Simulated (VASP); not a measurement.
# NiO (P4_2/mmc) in VASP: a series of runs

Runs on NiO. Level: PBE. Tasks: relaxation of shape and atoms at fixed volume, single point.

Program: VASP 6.6.1. These are calculated values, not measurements. Logs are shortened: lines on timing, memory, paths and dates and some standing lists are left out, and cuts for length are marked.

**1. The cell of the first run**

Symmetry: P4_2/mmc, No. 131, tetragonal system. The conventional cell has a = 2.763 Å, b = 2.763 Å, c = 4.940 Å, α = 90.00°, β = 90.00°, γ = 90.00°. Ni (site symmetry mmm) has 4 O at 1.85 Å within 2.5 Å. O (site symmetry -4m2) has 4 Ni at 1.85 Å and 2 O at 2.47 Å within 2.5 Å.

**2. Relaxation of shape and atoms at fixed volume, PBE (9.43 Å³/atom)**

Contents of INCAR:

```
SYSTEM = NiO
PREC = Accurate
ENCUT = 600
EDIFF = 1E-6
ISMEAR = 0
SIGMA = 0.1
LREAL = .FALSE.
LASPH = .TRUE.
NELM = 60
ALGO = Normal
ISIF = 4
LWAVE = .FALSE.
LCHARG = .FALSE.
GGA = PE
IBRION = 2
NSW = 50
EDIFFG = -0.01
```

Contents of KPOINTS:

```
Automatic mesh
0
G
  16 16 10
  0 0 0
```

Contents of POSCAR:

```
NiO
1.0
    2.7632085282      0.0000000000      0.0000000000
    0.0000000000      2.7632085282      0.0000000000
    0.0000000000      0.0000000000      4.9403495000
Ni O
2 2
Direct
    0.0000000000      0.5000000000      0.5000000000
    0.5000000000      0.0000000000      0.0000000000
    0.0000000000      0.0000000000      0.2500000000
    0.0000000000      0.0000000000      0.7500000000
```

Potentials or basis: VASP PAW PBE potentials, release 64 (Ni, O).

Command:

```sh
$ cat potpaw_PBE.64/Ni/POTCAR potpaw_PBE.64/O/POTCAR > POTCAR
$ mpirun -np 1 vasp_std > vasp.out
```

OUTCAR:

```text
SYSTEM = NiO
   PREC = Accurate
   ENCUT = 600
   EDIFF = 1E-6
   ISMEAR = 0
   LREAL = .FALSE.
   LASPH = .TRUE.
   NELM = 60
   ISIF = 4
   GGA = PE
   IBRION = 2
   NSW = 50
   EDIFFG = -0.01

 ion  position               nearest neighbor table
   1  0.000  0.500  0.500-   3 1.85   4 1.85   3 1.85   4 1.85
   2  0.500  0.000  0.000-   3 1.85   4 1.85   3 1.85   4 1.85
   3  0.000  0.000  0.250-   1 1.85   2 1.85   1 1.85   2 1.85
   4  0.000  0.000  0.750-   1 1.85   2 1.85   1 1.85   2 1.85

  LATTYP: Found a simple tetragonal cell.
 ALAT       =     2.7632085282
 C/A-ratio  =     1.7879032471

  Lattice vectors:

 A1 = (   2.7632085282,   0.0000000000,   0.0000000000)
 A2 = (   0.0000000000,   2.7632085282,   0.0000000000)
 A3 = (   0.0000000000,   0.0000000000,   4.9403495000)

Analysis of symmetry for initial positions (statically):
=====================================================================
 Subroutine PRICEL returns:
 Original cell was already a primitive cell.

 Routine SETGRP: Setting up the symmetry group for a
 simple tetragonal supercell.

 Subroutine GETGRP returns: Found 16 space group operations
 (whereof  8 operations were pure point group operations)
 out of a pool of 16 trial point group operations.

The static configuration has the point symmetry D_2h.
 The point group associated with its full space group is D_4h.

Analysis of symmetry for dynamics (positions and initial velocities):
=====================================================================
 Subroutine PRICEL returns:
 Original cell was already a primitive cell.

 Routine SETGRP: Setting up the symmetry group for a
 simple tetragonal supercell.

 Subroutine GETGRP returns: Found 16 space group operations
 (whereof  8 operations were pure point group operations)
 out of a pool of 16 trial point group operations.

The dynamic configuration has the point symmetry D_2h.
 The point group associated with its full space group is D_4h.

 Subroutine INISYM returns: Found 16 space group operations
 (whereof  8 operations are pure point group operations),
 and found     1 'primitive' translations

----------------------------------------------------------------------------------------

                                     Primitive cell

  volume of cell :      37.7212

  direct lattice vectors                    reciprocal lattice vectors
     2.763208528  0.000000000  0.000000000     0.361898130  0.000000000  0.000000000
     0.000000000  2.763208528  0.000000000     0.000000000  0.361898130  0.000000000
     0.000000000  0.000000000  4.940349500     0.000000000  0.000000000  0.202414829

  length of vectors
     2.763208528  2.763208528  4.940349500     0.361898130  0.361898130  0.202414829

  position of ions in fractional coordinates (direct lattice)
     0.000000000  0.500000000  0.500000000
     0.500000000  0.000000000  0.000000000
     0.000000000  0.000000000  0.250000000
     0.000000000  0.000000000  0.750000000

  ion indices of the primitive-cell ions
   primitive index   ion index
                 1           1
                 2           2
                 3           3
                 4           4

----------------------------------------------------------------------------------------

 KPOINTS: Automatic mesh

Automatic generation of k-mesh.
 Grid dimensions read from file:
 generate k-points for:   16   16   10

 Generating k-lattice:

  Cartesian coordinates                     Fractional coordinates (reciprocal lattice)
     0.022618633  0.000000000  0.000000000     0.062500000  0.000000000  0.000000000
     0.000000000  0.022618633  0.000000000     0.000000000  0.062500000  0.000000000
     0.000000000  0.000000000  0.020241483     0.000000000  0.000000000  0.100000000

  Length of vectors
     0.022618633  0.022618633  0.020241483

  Shift w.r.t. Gamma in fractional coordinates (k-lattice)
     0.000000000  0.000000000  0.000000000

 Subroutine IBZKPT returns following result:
 ===========================================

 Found    270 irreducible k-points:

 Following reciprocal coordinates:
            Coordinates               Weight
  0.000000  0.000000  0.000000      1.000000
  0.062500  0.000000  0.000000      4.000000
  0.125000  0.000000  0.000000      4.000000
  0.187500  0.000000  0.000000      4.000000
  0.250000  0.000000  0.000000      4.000000
  0.312500  0.000000  0.000000      4.000000
[... 16 lines left out ...]
  0.437500  0.125000  0.000000      8.000000
  0.500000  0.125000  0.000000      4.000000
 [... further k-points ...]
   k-points           NKPTS =    270   k-points in BZ     NKDIM =    270   number of bands    NBANDS=     20
   number of dos      NEDOS =    301   number of ions     NIONS =      4
   total plane-waves  NPLWV =  23040
   dimension x,y,z NGX =    24 NGY =   24 NGZ =   40
   dimension x,y,z NGXF=    48 NGYF=   48 NGZF=   80
   ions per type =               2   2
   NGX,Y,Z   is equivalent  to a cutoff of  14.44, 14.44, 13.46 a.u.
   NGXF,Y,Z  is equivalent  to a cutoff of  28.88, 28.88, 26.92 a.u.
 SYSTEM =  NiO
   PREC   = accura    normal or accurate (medium, high low for compatibility)
   ISTART =      0    job   : 0-new  1-cont  2-samecut
   ICHARG =      2    charge: 1-file 2-atom 10-const
   ISPIN  =      1    spin polarized calculation?
   LNONCOLLINEAR =      F non collinear calculations
   LSORBIT =      F    spin-orbit coupling
   LASPH  =      T    aspherical Exc in radial PAW
   ENCUT  =  600.0 eV  44.10 Ry    6.64 a.u.   5.52  5.52  9.87*2*pi/ulx,y,z
   NELM   =     60;   NELMIN=  2; NELMDL= -5     # of ELM steps
   EDIFF  = 0.1E-05   stopping-criterion for ELM
   LREAL  =      F    real-space projection
   EDIFFG = -.1E-01   stopping-criterion for IOM
   NSW    =     50    number of steps for IOM
   IBRION =      2    ionic relax: 0-MD 1-quasi-New 2-CG
   NFREE  =      1    steps in history (QN), initial steepest desc. (CG)
   ISIF   =      4    stress and relaxation
   ISYM   =      2    0-nonsym 1-usesym 2-fastsym
   POTIM  = 0.5000    time-step for ionic-motion
   TEBEG  =    0.0;   TEEND  =   0.0 temperature during run
   PSTRESS=    0.0 pullay stress
   NELECT =      32.0000    total number of electrons
   NUPDOWN=      -1.0000    fix difference up-down
   EMIN   =  10.00;   EMAX   =-10.00  energy-range for DOS
   EFERMI =   0.00;   METHOD = LEGACY
   ISMEAR =     0;   SIGMA  =   0.10  broadening in eV -4-tet -1-fermi 0-gaus
   EFERMI_NEDOS =   21; number of points for ismear=-14 and -15
   IALGO  =     38    algorithm
   IMIX   =      4    mixing-type and parameters
     AMIX     =   0.40;   BMIX     =  1.00
     AMIX_MAG =   1.60;   BMIX_MAG =  1.00
  volume/ion in A,a.u.               =       9.43        63.64
  Fermi-wavevector in a.u.,A,eV,Ry     =   1.549755  2.928613 32.677681  2.401742
  Thomas-Fermi vector in A             =   2.654517
   LORBIT       =      0    0 simple, 1 ext, 2 COOP (PROOUT), +10 PAW based schemes
   GGA     = PE    functional components
   LHFCALC =     F    Hartree Fock is set to
   AEXX    =    0.0000 exact exchange contribution
   IVDW    =     0    specifies the selected vdW correction
   LEPSILON=     F    determine dielectric tensor
   LRPA    =     F    only Hartree local field effects (RPA)
 conjugate gradient relaxation of ions
 non-spin polarized calculation
 Gauss-broadening in eV      SIGMA  =   0.10
  energy-cutoff  :      600.00
  volume of cell :       37.72
 maximum number of plane-waves:      1291
 NGX is ok and might be reduce to    24

--------------------------------------- Ionic step        1  -------------------------------------------

 number of electron      31.9999993 magnetization

 Free energy of the ion-electron system (eV)
  ---------------------------------------------------
  ext. energy  EPLUGINS =         0.00000000
  ---------------------------------------------------
  free energy    TOTEN  =       -24.17189365 eV

  energy without entropy =      -24.16435059  energy(sigma->0) =      -24.16812212

------------------------ aborting loop because EDIFF is reached ----------------------------------------

  FORCE on cell =-STRESS in cart. coord.  units (eV):
  Direction    XX          YY          ZZ          XY          YZ          ZX
  --------------------------------------------------------------------------------------
  -------------------------------------------------------------------------------------
  Total        2.9629787      2.9629787      3.7085467      0.0000000      0.0000000      0.0000000
  in kB      125.8502614    125.8502614    157.5176929      0.0000000      0.0000000      0.0000000
  external PRESSURE =     136.4060719 kB  Pullay stress =       0.0000000 kB

 VOLUME and BASIS-vectors are now :
 -----------------------------------------------------------------------------
  energy-cutoff  :      600.00
  volume of cell :       37.72
      direct lattice vectors                 reciprocal lattice vectors
     2.763208528  0.000000000  0.000000000     0.361898130  0.000000000  0.000000000
     0.000000000  2.763208528  0.000000000     0.000000000  0.361898130  0.000000000
     0.000000000  0.000000000  4.940349500     0.000000000  0.000000000  0.202414829
[... 39 lines left out ...]
 POSITION                                       TOTAL-FORCE (eV/Angst)
 -----------------------------------------------------------------------------------
      0.00000      1.37748      2.48500         0.000000      0.000000      0.000000
      1.37748     -0.00000      0.00000         0.000000      0.000000      0.000000
      0.00000      0.00000      1.24250         0.000000      0.000000     -0.000000
      2.75495      2.75495      3.72751        -0.000000     -0.000000      0.000000
 -----------------------------------------------------------------------------------
    total drift:                                0.000000     -0.000000     -0.000000

  FREE ENERGIE OF THE ION-ELECTRON SYSTEM (eV)
  ---------------------------------------------------
  free  energy   TOTEN  =       -24.1750251797 eV

  energy  without entropy=      -24.1672013355  energy(sigma->0) =      -24.17111326

--------------------------------------- Ionic step        3  -------------------------------------------

 number of electron      32.0000000 magnetization

 Free energy of the ion-electron system (eV)
  ---------------------------------------------------
  ext. energy  EPLUGINS =         0.00000000
  ---------------------------------------------------
  free energy    TOTEN  =       -24.17563810 eV

  energy without entropy =      -24.16761674  energy(sigma->0) =      -24.17162742

 E-fermi :   7.4766     XC(G=0): -12.2900

 val. band max:        7.4755161936   @ k =   0.5000   0.1875   0.0000
 cond. band min:       7.4841161822   @ k =   0.4375   0.3125   0.0000
 fundamental gap:      0.0085999886
 Fermi energy:         7.4766133265

 k-point     1 :       0.0000    0.0000    0.0000
  band No.  band energies     occupation
      1     -13.8471      2.00000
      2     -12.2555      2.00000
      3      -2.0683      2.00000
      4       1.2084      2.00000
      5       1.2084      2.00000
      6       3.3302      2.00000
[... 12 lines left out ...]
     19      10.4660      0.00000
     20      14.2566      0.00000
[... 507 lines left out ...]
 k-point    24 :       0.5000    0.1250    0.0000
  band No.  band energies     occupation
      1     -12.8974      2.00000
      2     -12.0537      2.00000
      3      -0.7769      2.00000
      4      -0.5869      2.00000
      5       0.8649      2.00000
      6       1.3238      2.00000
[... 12 lines left out ...]
     19      11.7906      0.00000
     20      14.4493      0.00000

 [... further k-points ...]

------------------------ aborting loop because EDIFF is reached ----------------------------------------

  FORCE on cell =-STRESS in cart. coord.  units (eV):
  Direction    XX          YY          ZZ          XY          YZ          ZX
  --------------------------------------------------------------------------------------
  -------------------------------------------------------------------------------------
  Total        3.0069523      3.0069523      3.0166488     -0.0000000      0.0000000      0.0000000
  in kB      127.7180041    127.7180041    128.1298552     -0.0000000      0.0000000      0.0000000
  external PRESSURE =     127.8552878 kB  Pullay stress =       0.0000000 kB

 VOLUME and BASIS-vectors are now :
 -----------------------------------------------------------------------------
  energy-cutoff  :      600.00
  volume of cell :       37.72
      direct lattice vectors                 reciprocal lattice vectors
     2.749504548 -0.000000000  0.000000000     0.363701890 -0.000000000  0.000000000
     0.000000000  2.749504548  0.000000000     0.000000000  0.363701890  0.000000000
     0.000000000  0.000000000  4.989719246     0.000000000  0.000000000  0.200412077

 POSITION                                       TOTAL-FORCE (eV/Angst)
 -----------------------------------------------------------------------------------
      2.74950      1.37475      2.49486         0.000000      0.000000      0.000000
      1.37475     -0.00000      0.00000         0.000000      0.000000      0.000000
      0.00000      0.00000      1.24743        -0.000000      0.000000     -0.000000
      0.00000      0.00000      3.74229        -0.000000      0.000000     -0.000000
 -----------------------------------------------------------------------------------
    total drift:                                0.000000     -0.000000     -0.000000

  FREE ENERGIE OF THE ION-ELECTRON SYSTEM (eV)
  ---------------------------------------------------
  free  energy   TOTEN  =       -24.1756381034 eV

  energy  without entropy=      -24.1676167381  energy(sigma->0) =      -24.17162742

 reached required accuracy - stopping structural energy minimisation
```

Wall time 10 min (1 thread of Intel Xeon 8259CL, shared host); peak memory 0.34 GiB.

What came out:

```
Free energy               : -24.1756 eV
Energy gained by relaxing : 0.9 meV/atom
Ionic steps               : 3
Pressure after relaxing   : 12.8 GPa
Band gap on the k mesh    : zero (bands 16 and 17 overlap by 0.36 eV)
```

Step by step:
```
step  energy change (eV)  largest force (eV/Å)  pressure (GPa)  volume (Å³)
   1              0.0000                0.0000           13.64        37.72
   2             -0.0031                0.0000           13.15        37.72
   3             -0.0037                0.0000           12.79        37.72
```

Final structure:
```
Ni O
1.0
     2.74950    0.00000    0.00000
     0.00000    2.74950    0.00000
     0.00000    0.00000    4.98972
Ni O
2 2
Cartesian
  2.7495 1.3748 2.4949
  1.3748 0.0000 0.0000
  0.0000 0.0000 1.2474
  0.0000 0.0000 3.7423
```

Caveat: the run has no spin polarisation; semilocal functionals often make such compounds metallic where correlation or magnetic order opens a gap, which also shifts bond lengths. Spin polarisation is off, so any magnetic state and its effect on volume and gap are missing.

[end of part 1 of 2]
